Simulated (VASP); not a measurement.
Al2O3:

```
CELL_PARAMETERS angstrom
2.05263 1.18509 2.46650
-2.05263 1.18509 2.46650
0.00000 -2.37017 2.46650
ATOMIC_POSITIONS crystal
Al 0.33498 0.33498 0.33498
Al 0.66502 0.66502 0.66502
O 0.16127 0.83873 0.50000
O 0.50000 0.16127 0.83873
O 0.83873 0.50000 0.16127
```

| Item | Value |
| --- | --- |
| Program | VASP 6.6.1 |
| Task | relaxation of cell and atoms |
| Functional | PBE |
| Potentials or basis | VASP PAW PBE potentials, release 64 (Al, O) |
| Cutoff | 600 eV |
| k mesh | 6 × 6 × 6 |
| Occupations | gaussian, width 0.1 eV |
| Spin | no spin polarisation |

At the start: pressure 72.5 GPa; volume 7.20 Å³/atom.

Task: Where does the relaxation end?

Result: Over 10 steps the energy falls by 816.5 meV/atom and the volume is 9.17 Å³/atom (+27.4 %); space group R32 (No. 155, to 0.05 Å).

Step by step:
```csv
step,energy change (eV),largest force (eV/Å),pressure (GPa),volume (Å³)
1,0.0000,2.0145,72.46,36.00
2,-2.5390,1.7938,-27.19,54.89
3,-3.3990,1.9501,-7.12,47.17
4,-3.9558,1.1058,-1.47,46.14
5,-4.0301,0.6785,2.22,45.57
6,-4.0305,0.7078,1.95,45.61
7,-4.0781,0.1208,-1.80,46.23
8,-4.0785,0.0921,-2.08,46.29
9,-4.0805,0.0676,1.45,45.56
10,-4.0825,0.0025,-0.04,45.86
```

Final structure:
```xyz
5
Lattice="2.3561 1.3603 2.3849 -2.3561 1.3603 2.3849 0.0000 -2.7206 2.3849" Properties=species:S:1:pos:R:3 pbc="T T T"
Al    0.0000    0.0000    2.1426
Al    0.0000    0.0000    5.0121
O    -1.4272    0.0000    3.5774
O     0.7136   -1.2360    3.5774
O     0.7136    1.2360    3.5774
```

Caveat: the volume moved by over 15 % at a fixed basis, so the end points are rough.

Timing: the PBE cell relaxation behind this (5 atoms in its input) took 72 s of wall time on one MPI rank of Intel Xeon 6975P-C (Granite Rapids). The command was `mpirun -np 1 vasp_std > vasp.out`. The host was shared, so the time is rough.
